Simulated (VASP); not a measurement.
# F (C2/c) in VASP: notebook

Runs on F. Level: r2SCAN. Tasks: single point.

All numbers are computed with VASP 6.6.1; they aren't measurements. Logs are shortened: lines on timing, memory, paths and dates and some standing lists are left out, and cuts for length are marked.

### 1 The cell of the first run

Symmetry: C2/c, No. 15, monoclinic system. Conventional cell: a = 5.500 Å, b = 3.280 Å, c = 7.280 Å, α = 90.00°, β = 102.17°, γ = 90.00°. F (site symmetry 1) has 1 F at 1.49 Å within 2.0 Å.

### 2 Single point, r2SCAN

File POSCAR:

```
F
1.0
    2.7500000000     -1.6400000000      0.0000000000
    2.7500000000      1.6400000000      0.0000000000
   -1.5347200000      0.0000000000      7.1163900000
F
4
Direct
    0.9680000000      0.6020000000      0.0997000000
    0.3980000000      0.0320000000      0.4003000000
    0.0320000000      0.3980000000      0.9003000000
    0.6020000000      0.9680000000      0.5997000000
```

File INCAR.step1:

```
SYSTEM = F
  PREC = Accurate
  ENCUT = 520
  ISMEAR = 0
  SIGMA = 0.02
  LREAL = .FALSE.
  LASPH = .TRUE.
  NELM = 100
  NBANDS = 22
  GGA = PE
  ALGO = Normal
  EDIFF = 1E-4
  LWAVE = .TRUE.
  LCHARG = .FALSE.
```

File INCAR.step2:

```
SYSTEM = F
  PREC = Accurate
  ENCUT = 520
  EDIFF = 1E-7
  ISMEAR = 0
  SIGMA = 0.02
  LREAL = .FALSE.
  LASPH = .TRUE.
  NELM = 100
  ALGO = Normal
  ISIF = 2
  LWAVE = .FALSE.
  LCHARG = .FALSE.
  METAGGA = R2SCAN
  LMIXTAU = .TRUE.
  NBANDS = 22
  ISTART = 1
```

File KPOINTS:

```
Automatic mesh
0
G
  6 6 4
  0 0 0
```

Potentials or basis: VASP PAW PBE potentials, release 64 (F).

Started as:

```sh
cat potpaw_PBE.64/F/POTCAR > POTCAR
cp INCAR.step1 INCAR
mpirun -np 1 vasp_std > vasp.out
cp INCAR.step2 INCAR
mpirun -np 1 vasp_std > vasp.out
```

OUTCAR:

```text
SYSTEM = F
   PREC = Accurate
   ENCUT = 520
   EDIFF = 1E-7
   ISMEAR = 0
   LREAL = .FALSE.
   LASPH = .TRUE.
   NELM = 100
   ISIF = 2
   METAGGA = R2SCAN
   ISTART = 1

 ion  position               nearest neighbor table
   1  0.968  0.602  0.100-   3 1.49
   2  0.398  0.032  0.400-   4 1.49
   3  0.032  0.398  0.900-   1 1.49
   4  0.602  0.968  0.600-   2 1.49

  LATTYP: Found a base centered monoclinic cell.
 ALAT       =     5.5000000000
 B/A-ratio  =     0.5963636364
 C/A-ratio  =     1.3236360154
 COS(beta)  =    -0.2108132423

  Lattice vectors:

 A1 = (   2.7500000000,  -1.6400000000,   0.0000000000)
 A2 = (   2.7500000000,   1.6400000000,   0.0000000000)
 A3 = (  -1.5347200000,   0.0000000000,   7.1163900000)

Analysis of symmetry for initial positions (statically):
=====================================================================
 Subroutine PRICEL returns:
 Original cell was already a primitive cell.

 Routine SETGRP: Setting up the symmetry group for a
 base centered monoclinic supercell.

 Subroutine GETGRP returns: Found  4 space group operations
 (whereof  2 operations were pure point group operations)
 out of a pool of  4 trial point group operations.

The static configuration has the point symmetry S_2 .
 The point group associated with its full space group is C_2h.

Analysis of symmetry for dynamics (positions and initial velocities):
=====================================================================
 Subroutine PRICEL returns:
 Original cell was already a primitive cell.

 Routine SETGRP: Setting up the symmetry group for a
 base centered monoclinic supercell.

 Subroutine GETGRP returns: Found  4 space group operations
 (whereof  2 operations were pure point group operations)
 out of a pool of  4 trial point group operations.

The dynamic configuration has the point symmetry S_2 .
 The point group associated with its full space group is C_2h.

 Subroutine INISYM returns: Found  4 space group operations
 (whereof  2 operations are pure point group operations),
 and found     1 'primitive' translations

----------------------------------------------------------------------------------------

                                     Primitive cell

  volume of cell :      64.1898

[... 88 lines left out ...]
   LSORBIT =      F    spin-orbit coupling
   LASPH  =      T    aspherical Exc in radial PAW
   ENCUT  =  520.0 eV  38.22 Ry    6.18 a.u.   5.95  5.95 13.54*2*pi/ulx,y,z
   NELM   =    100;   NELMIN=  2; NELMDL=  0     # of ELM steps
   EDIFF  = 0.1E-06   stopping-criterion for ELM
   LREAL  =      F    real-space projection
   EDIFFG = 0.1E-05   stopping-criterion for IOM
   NSW    =      0    number of steps for IOM
   IBRION =     -1    ionic relax: 0-MD 1-quasi-New 2-CG
   NFREE  =      0    steps in history (QN), initial steepest desc. (CG)
   ISIF   =      2    stress and relaxation
   ISYM   =      2    0-nonsym 1-usesym 2-fastsym
   POTIM  = 0.5000    time-step for ionic-motion
   TEBEG  =    0.0;   TEEND  =   0.0 temperature during run
   PSTRESS=    0.0 pullay stress
   NELECT =      28.0000    total number of electrons
   NUPDOWN=      -1.0000    fix difference up-down
   EMIN   =  10.00;   EMAX   =-10.00  energy-range for DOS
   EFERMI =   0.00;   METHOD = LEGACY
   ISMEAR =     0;   SIGMA  =   0.02  broadening in eV -4-tet -1-fermi 0-gaus
   EFERMI_NEDOS =   21; number of points for ismear=-14 and -15
   IALGO  =     38    algorithm
   IMIX   =      4    mixing-type and parameters
     AMIX     =   0.40;   BMIX     =  1.00
     AMIX_MAG =   1.60;   BMIX_MAG =  1.00
  volume/ion in A,a.u.               =      16.05       108.29
  Fermi-wavevector in a.u.,A,eV,Ry     =   1.241572  2.346232 20.973411  1.541502
  Thomas-Fermi vector in A             =   2.375964
   LORBIT       =      0    0 simple, 1 ext, 2 COOP (PROOUT), +10 PAW based schemes
   METAGGA = R2SCAN    functional components
   LHFCALC =     F    Hartree Fock is set to
   AEXX    =    0.0000 exact exchange contribution
   IVDW    =     0    specifies the selected vdW correction
   LEPSILON=     F    determine dielectric tensor
   LRPA    =     F    only Hartree local field effects (RPA)
 non-spin polarized calculation
 Gauss-broadening in eV      SIGMA  =   0.02
  energy-cutoff  :      520.00
  volume of cell :       64.19
 maximum number of plane-waves:      1744
   NGX = 11   NGY = 11   NGZ = 27

 number of electron      28.0000004 magnetization

 Free energy of the ion-electron system (eV)
  ---------------------------------------------------
  ext. energy  EPLUGINS =         0.00000000
  ---------------------------------------------------
  free energy    TOTEN  =       -12.27526604 eV

  energy without entropy =      -12.27526604  energy(sigma->0) =      -12.27526604

 E-fermi :  -5.9053     XC(G=0):  -7.9065

 val. band max:       -6.1128077754   @ k =   0.0000   0.0000   0.0000
 cond. band min:      -3.3780328561   @ k =   0.0000   0.0000   0.0000
 fundamental gap:      2.7347749193
 Fermi energy:        -5.9053128208

 k-point     1 :       0.0000    0.0000    0.0000
  band No.  band energies     occupation
      1     -31.0588      2.00000
      2     -30.9336      2.00000
      3     -26.0059      2.00000
      4     -25.7006      2.00000
      5     -11.9252      2.00000
      6     -11.1373      2.00000
[... 589 lines left out ...]
     21      13.0456      0.00000
     22      13.6391      0.00000

 [... further k-points ...]

------------------------ aborting loop because EDIFF is reached ----------------------------------------

  FORCE on cell =-STRESS in cart. coord.  units (eV):
  Direction    XX          YY          ZZ          XY          YZ          ZX
  --------------------------------------------------------------------------------------
  -------------------------------------------------------------------------------------
  Total       -0.4167561     -1.0102415     -6.3733036      0.0000000      0.0000000     -0.3204562
  in kB      -10.4022261    -25.2156112   -159.0775574      0.0000000      0.0000000     -7.9985819
  external PRESSURE =     -64.8984649 kB  Pullay stress =       0.0000000 kB

 VOLUME and BASIS-vectors are now :
 -----------------------------------------------------------------------------
  energy-cutoff  :      520.00
  volume of cell :       64.19
      direct lattice vectors                 reciprocal lattice vectors
     2.750000000 -1.640000000  0.000000000     0.181818182 -0.304878049  0.039210892
     2.750000000  1.640000000  0.000000000     0.181818182  0.304878049  0.039210892
    -1.534720000  0.000000000  7.116390000     0.000000000  0.000000000  0.140520685

 POSITION                                       TOTAL-FORCE (eV/Angst)
 -----------------------------------------------------------------------------------
      4.16449     -0.60024      0.70950        -0.136514     -0.639693     -2.070903
      0.56815     -0.60024      2.84869         0.136514     -0.639693      2.070903
     -0.19921      0.60024      6.40689         0.136514      0.639693      2.070903
      3.39713      0.60024      4.26770        -0.136514      0.639693     -2.070903
 -----------------------------------------------------------------------------------
    total drift:                                0.000000      0.000000      0.000000

  FREE ENERGIE OF THE ION-ELECTRON SYSTEM (eV)
  ---------------------------------------------------
  free  energy   TOTEN  =       -12.2752660357 eV

  energy  without entropy=      -12.2752660357  energy(sigma->0) =      -12.27526604
```

OSZICAR.step1:

```text
N       E                     dE             d eps       ncg     rms          rms(c)
DAV:   1     0.182239661391E+03    0.18224E+03   -0.16195E+04  2076   0.119E+03
DAV:   2     0.353647860485E+00   -0.18189E+03   -0.17601E+03  2654   0.293E+02
DAV:   3    -0.868545521309E+01   -0.90391E+01   -0.89976E+01  2440   0.638E+01
DAV:   4    -0.874343201533E+01   -0.57977E-01   -0.57975E-01  2194   0.581E+00
DAV:   5    -0.874376056836E+01   -0.32855E-03   -0.32855E-03  2398   0.414E-01    0.111E+01
DAV:   6    -0.759129242290E+01    0.11525E+01   -0.37118E-01  2116   0.605E+00    0.627E+00
DAV:   7    -0.718403515854E+01    0.40726E+00   -0.52267E-01  2098   0.667E+00    0.601E-01
DAV:   8    -0.718222826908E+01    0.18069E-02   -0.59674E-02  2278   0.173E+00    0.103E-01
DAV:   9    -0.718238418392E+01   -0.15591E-03   -0.64529E-04  2218   0.194E-01    0.570E-02
DAV:  10    -0.718247498173E+01   -0.90798E-04   -0.86438E-05  1534   0.832E-02
   1 F= -.71824750E+01 E0= -.71824750E+01  d E =-.445975E-34
```

Wall time 85 s (1 thread of Intel Xeon 6975P-C (Granite Rapids), shared host); peak memory 0.19 GiB.

Results:

```yaml
Free_energy: -12.2753 eV
Pressure: -6.5 GPa
Largest_force: 2.172 eV/Å
Band_gap_on_the_k_mesh: 2.73 eV
```

Forces in eV/Å, atoms in the order of the input:
```
F   -0.137 -0.640 -2.071
F    0.137 -0.640  2.071
F    0.137  0.640  2.071
F   -0.137  0.640 -2.071
```

Stress tensor (GPa, compression positive):
```
 -1.04   0.00  -0.80
  0.00  -2.52   0.00
 -0.80   0.00 -15.91
```

Levels at points of the mesh, in eV from the valence-band top:
```
           k point  band 10  band 11  band 12  band 13  band 14  band 15  band 16  band 17  band 18  band 19
(0.00, 0.00, 0.00)    -2.65    -0.27    -0.18    -0.11     0.00     2.73     3.74    10.44    12.73    13.80
(0.50, 0.00, 0.00)    -2.89    -0.52    -0.51    -0.19    -0.14     3.34     3.34    14.98    15.24    16.87
(0.50, 0.50, 0.00)    -2.80    -0.69    -0.42    -0.39    -0.10     3.22     3.45    15.30    15.72    15.97
(0.00, 0.00, 0.50)    -2.71    -0.21    -0.21    -0.08    -0.08     3.23     3.23    11.25    11.25    16.24
(0.50, 0.00, 0.50)    -2.77    -0.63    -0.35    -0.29     0.00     3.15     3.49    15.27    15.34    15.90
(0.50, 0.50, 0.50)    -2.92    -0.56    -0.56    -0.28    -0.28     3.36     3.36    15.28    15.28    16.96
```

Caveat: the stress differs along the axes, from -16 to -1 GPa; the PAW data sets were made with another functional, which shifts forces and pressure a little.

### 3 Single point, r2SCAN

POSCAR is that of step 2.

File INCAR.step1:

```
PREC     = Accurate       # precision mode
ENCUT    = 520            # plane-wave cutoff, eV
ISMEAR   = 0              # smearing method
SIGMA    = 0.02           # smearing width, eV
LREAL    = False          # projectors in reciprocal space
LASPH    = True           # aspherical terms in the spheres
NELM     = 80             # most SCF steps
NBANDS   = 22             # bands
GGA      = PE             # functional
ALGO     = Normal         # electronic algorithm
EDIFF    = 1E-4           # SCF threshold, eV
LWAVE    = True           # write WAVECAR
LCHARG   = False          # write CHGCAR
```

File INCAR.step2:

```
PREC     = Accurate       # precision mode
ENCUT    = 520            # plane-wave cutoff, eV
EDIFF    = 1E-6           # SCF threshold, eV
ISMEAR   = 0              # smearing method
SIGMA    = 0.02           # smearing width, eV
LREAL    = False          # projectors in reciprocal space
LASPH    = True           # aspherical terms in the spheres
NELM     = 80             # most SCF steps
ALGO     = Normal         # electronic algorithm
ISIF     = 2              # what is computed and relaxed
LWAVE    = False          # write WAVECAR
LCHARG   = False          # write CHGCAR
METAGGA  = R2SCAN         # meta-GGA
LMIXTAU  = True         
NBANDS   = 22             # bands
ISTART   = 1
```

File KPOINTS:

```
Automatic mesh
0
Gamma
  6 6 4
  0.5 0.5 0.5
```

Potentials or basis: VASP PAW PBE potentials, release 64 (F).

Started as:

```sh
cat potpaw_PBE.64/F/POTCAR > POTCAR
cp INCAR.step1 INCAR
mpirun -np 1 vasp_std > vasp.out
cp INCAR.step2 INCAR
mpirun -np 1 vasp_std > vasp.out
```

OUTCAR:

```text
PREC = Accurate
   ENCUT = 520
   EDIFF = 1E-6
   ISMEAR = 0
   LREAL = False
   LASPH = True
   NELM = 80
   ISIF = 2
   METAGGA = R2SCAN
   ISTART = 1

 ion  position               nearest neighbor table
   1  0.968  0.602  0.100-   3 1.49
   2  0.398  0.032  0.400-   4 1.49
   3  0.032  0.398  0.900-   1 1.49
   4  0.602  0.968  0.600-   2 1.49

[... 802 lines left out ...]

  FORCE on cell =-STRESS in cart. coord.  units (eV):
  Direction    XX          YY          ZZ          XY          YZ          ZX
  --------------------------------------------------------------------------------------
  -------------------------------------------------------------------------------------
  Total       -0.4168764     -1.0105142     -6.3729347      0.0000000      0.0000000     -0.3213804
  in kB      -10.4052278    -25.2224187   -159.0683488      0.0000000      0.0000000     -8.0216493
  external PRESSURE =     -64.8986651 kB  Pullay stress =       0.0000000 kB

 VOLUME and BASIS-vectors are now :
 -----------------------------------------------------------------------------
  energy-cutoff  :      520.00
  volume of cell :       64.19
      direct lattice vectors                 reciprocal lattice vectors
     2.750000000 -1.640000000  0.000000000     0.181818182 -0.304878049  0.039210892
     2.750000000  1.640000000  0.000000000     0.181818182  0.304878049  0.039210892
    -1.534720000  0.000000000  7.116390000     0.000000000  0.000000000  0.140520685

 POSITION                                       TOTAL-FORCE (eV/Angst)
 -----------------------------------------------------------------------------------
      4.16449     -0.60024      0.70950        -0.136541     -0.639647     -2.070845
      0.56815     -0.60024      2.84869         0.136541     -0.639647      2.070845
     -0.19921      0.60024      6.40689         0.136541      0.639647      2.070845
      3.39713      0.60024      4.26770        -0.136541      0.639647     -2.070845
 -----------------------------------------------------------------------------------
    total drift:                                0.000000      0.000000      0.000000

  FREE ENERGIE OF THE ION-ELECTRON SYSTEM (eV)
  ---------------------------------------------------
  free  energy   TOTEN  =       -12.2752775771 eV

  energy  without entropy=      -12.2752775771  energy(sigma->0) =      -12.27527758
```

It took 67 s on 1 thread of Intel Xeon 6975P-C (Granite Rapids), shared host; peak memory 0.18 GiB.

What came out:

| Property | Result |
| --- | --- |
| Free energy | -12.2753 eV |
| Pressure | -6.5 GPa |
| Largest force | 2.172 eV/Å |
| Band gap on the k mesh | 2.80 eV (least direct gap 2.81 eV) |

Forces on the atoms (eV/Å):
```
F   -0.137 -0.640 -2.071
F    0.137 -0.640  2.071
F    0.137  0.640  2.071
F   -0.137  0.640 -2.071
```

Levels at points of the mesh, in eV from the valence-band top:
| k point | band 11 | band 12 | band 13 | band 14 | band 15 | band 16 | band 17 | band 18 |
| --- | --- | --- | --- | --- | --- | --- | --- | --- |
| (0.08, 0.08, 0.12) | -0.26 | -0.16 | -0.07 | -0.04 | 2.87 | 3.67 | 10.76 | 12.56 |

Caveat: the stress differs along the axes, from -16 to -1 GPa; the PAW data sets were made with another functional, which shifts forces and pressure a little; a shifted mesh leaves out Γ, where band edges can lie. A k mesh can miss the band edges.

### 4 Single point, r2SCAN

POSCAR is that of step 3.

File INCAR.step1:

```
SYSTEM = F
  ALGO = Normal
  EDIFF = 1E-4
  ENCUT = 520
  GGA = PE
  ISMEAR = 0
  LASPH = .TRUE.
  LCHARG = .FALSE.
  LREAL = .FALSE.
  LWAVE = .TRUE.
  NBANDS = 22
  NELM = 80
  PREC = Accurate
  SIGMA = 0.02
```

File INCAR.step2:

```
SYSTEM = F
  ALGO = Normal
  EDIFF = 1E-6
  ENCUT = 520
  ISIF = 2
  ISMEAR = 0
  ISTART = 1
  LASPH = .TRUE.
  LCHARG = .FALSE.
  LMIXTAU = .TRUE.
  LREAL = .FALSE.
  LWAVE = .FALSE.
  METAGGA = R2SCAN
  NBANDS = 22
  NELM = 80
  PREC = Accurate
  SIGMA = 0.02
```

File KPOINTS:

```
k-points
0
G
  8 8 4
  0 0 0
```

Started as:

```sh
cat potpaw_PBE.64/F/POTCAR > POTCAR
cp INCAR.step1 INCAR
mpirun -np 1 vasp_std > vasp.out
cp INCAR.step2 INCAR
mpirun -np 1 vasp_std > vasp.out
```

Run time: 2.2 min. Hardware: 1 thread of Intel Xeon 6975P-C (Granite Rapids), shared host; peak memory 0.21 GiB.

The run converged. Its results:

* Free energy: -12.2753 eV
* Pressure: -6.5 GPa
* Largest force: 2.172 eV/Å
* Band gap on the k mesh: 2.73 eV

Forces in eV/Å, atoms in the order of the input:
```
F   -0.137 -0.640 -2.071
F    0.137 -0.640  2.071
F    0.137  0.640  2.071
F   -0.137  0.640 -2.071
```

Stress tensor (GPa, compression positive):
```
 -1.04   0.00  -0.80
  0.00  -2.52   0.00
 -0.80   0.00 -15.91
```

Levels at points of the mesh, in eV from the valence-band top:
```csv
k point,band 11,band 12,band 13,band 14,band 15,band 16,band 17,band 18
"(0.00, 0.00, 0.00)",-0.27,-0.18,-0.11,0.00,2.73,3.74,10.44,12.73
"(0.50, 0.00, 0.00)",-0.52,-0.51,-0.19,-0.14,3.34,3.34,14.98,15.24
"(0.50, 0.50, 0.00)",-0.69,-0.42,-0.39,-0.10,3.22,3.45,15.30,15.72
"(0.00, 0.00, 0.50)",-0.21,-0.21,-0.08,-0.08,3.23,3.23,11.25,11.25
"(0.50, 0.00, 0.50)",-0.63,-0.35,-0.29,0.00,3.15,3.49,15.27,15.34
"(0.50, 0.50, 0.50)",-0.56,-0.56,-0.28,-0.28,3.36,3.36,15.28,15.28
```

Caveat: the stress differs along the axes, from -16 to -1 GPa; the PAW data sets were made with another functional, which shifts forces and pressure a little. r2SCAN opens gaps a little over a GGA but as a rule still falls short of measured ones.

(Part 1 of 2 ends here.)
